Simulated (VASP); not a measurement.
Wanted: the native input for a VASP 6.6.1 run.

```
Task                   : single point
Functional             : PBE
Potentials or basis    : VASP PAW PBE potentials, release 64 (Cd, Ga_d)
Cutoff                 : 520 eV
k mesh                 : 12 × 12 × 12
Occupations            : gaussian, width 0.1 eV
Spin                   : no spin polarisation
Dipole correction      : no
Further INCAR settings : ALGO = Fast; EDIFF = 1e-06; NBANDS = 33
```

The structure of CdGa lies in POSCAR:

```
CdGa
1.0
    0.0000000000      3.5093791282      3.5093791282
    3.5093791282      0.0000000000      3.5093791282
    3.5093791282      3.5093791282      0.0000000000
Cd Ga
2 2
Direct
    0.5000000000      0.5000000000      0.5000000000
    0.7500000000      0.7500000000      0.7500000000
    0.0000000000      0.0000000000      0.0000000000
    0.2500000000      0.2500000000      0.2500000000
```

The input as run:

INCAR

```
SYSTEM = CdGa
PREC = Accurate
ENCUT = 520
EDIFF = 1E-6
ISMEAR = 0
SIGMA = 0.1
LREAL = .FALSE.
LASPH = .TRUE.
NELM = 80
ALGO = Fast
ISIF = 2
LWAVE = .FALSE.
LCHARG = .FALSE.
GGA = PE
NBANDS = 33
```

KPOINTS

```
Automatic mesh
0
G
  12 12 12
  0 0 0
```

Potentials or basis: VASP PAW PBE potentials, release 64 (Cd, Ga_d).

Launch:

```console
$ cat potpaw_PBE.64/Cd/POTCAR potpaw_PBE.64/Ga_d/POTCAR > POTCAR
$ mpirun -np 1 vasp_std > vasp.out
```

It gave:

* Pressure: 0.2 GPa
* Band gap on the k mesh: zero (bands 25 and 26 overlap by 3.59 eV)

It took 92 s on 1 thread of Intel(R) Xeon(R) 6975P-C (Granite Rapids), with other jobs on the host, peak memory 0.35 GiB.
